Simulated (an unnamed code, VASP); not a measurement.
## Co in VASP and in the unnamed code

Contents of POSCAR:

```
Co
1.0
   -1.3991784598      1.3991784598      1.3991784598
    1.3991784598     -1.3991784598      1.3991784598
    1.3991784598      1.3991784598     -1.3991784598
Co
1
Direct
    0.0000000000      0.0000000000      0.0000000000
```

File INCAR.step1:

```
SYSTEM = Co
PREC = Accurate
ENCUT = 520
ISMEAR = -1
SIGMA = 0.05
LREAL = .False.
LASPH = .True.
NELM = 150
ISPIN = 2
MAGMOM = 2.025
LMAXMIX = 4
NBANDS = 14
GGA = PE
ALGO = Normal
EDIFF = 1E-4
LWAVE = .True.
LCHARG = .False.
```

File INCAR.step2:

```
SYSTEM = Co
PREC = Accurate
ENCUT = 520
EDIFF = 1E-6
ISMEAR = -1
SIGMA = 0.05
LREAL = .False.
LASPH = .True.
NELM = 150
ALGO = Normal
ISIF = 2
LWAVE = .False.
LCHARG = .True.
ISPIN = 2
MAGMOM = 2.025
LORBIT = 11
LMAXMIX = 4
METAGGA = R2SCAN
LMIXTAU = .True.
LELF = .True.
LVHAR = .True.
NBANDS = 14
ISTART = 1
```

File KPOINTS:

```
regular mesh
0
Gamma
  26 26 26
  0 0 0
```

Input for the unnamed code:

```yaml
crystal:
  lattice:
    - [-1.3991784598, 1.3991784598, 1.3991784598]
    - [1.3991784598, -1.3991784598, 1.3991784598]
    - [1.3991784598, 1.3991784598, -1.3991784598]
  atoms:
    - { symbol: Co, position: [0.0, 0.0, 0.0], spin: 2.025 }
hamiltonian:
  xc: r2scan
  pseudopotentials:
    kind: paw
    paw:
      Co: "pseudopotentials/Co.paw"
basis:
  ecutwfc: 500
  fft_grid_basis: typed
kpoints:
  mp_grid: { grid: [26, 26, 26], shift: [0, 0, 0] }
magnetization:
  spin_polarized: true
scf:
  occupations: { method: fermi_dirac, width: 0.05 }
```

Alike in both runs: task single point; functional r2SCAN; k mesh 26 × 26 × 26; occupations fermi-dirac, width 0.05 eV; collinear spin.

|  | VASP | unnamed code |
| --- | --- | --- |
| version | VASP 6.6.1 | unnamed code |
| potentials or method | VASP PAW PBE potentials, release 64 (Co) | plane waves (500 eV) with PAW, scalar-relativistic |
| plane-wave cutoff (eV) | 520 | 500 |
| valence electrons in the cell | 9 | 17 |

|  | VASP | unnamed code | unnamed code less VASP |
| --- | --- | --- | --- |
| net moment per atom (μB) | 1.92 | 1.93 | +0.017 |
| size of the moment on the site where the two differ most (μB) | 1.97 | 2.05 | +0.072 |

VASP's potentials were made for PBE, not for r2SCAN. Site moments also hang on the region over which each program counts them. VASP's potentials hold 9 valence electrons a cell and the unnamed code's 17, so a difference there can come from the potentials and not from the codes. The unnamed code's warnings: stability check not made.

Run times:

|  | VASP | unnamed code |
| --- | --- | --- |
| wall time | not given | 42 s |
| run on | 1 core | 1 thread |
| processor | AMD EPYC 7R43 (Zen 3) | Intel Xeon Platinum 8259CL (Skylake/Cascade Lake) |
| launch command | `mpirun -np 1 vasp_std > vasp.out` | `dft run input.yaml --threads 1 --pin off --max-ram 3584MiB --backend cpu --events-out ev --progress --plain --runs-dir out` |

Each time is that of a single run on a host shared with other jobs, which can slow it. A time includes anything else that the run computed. The unnamed code was a development build.
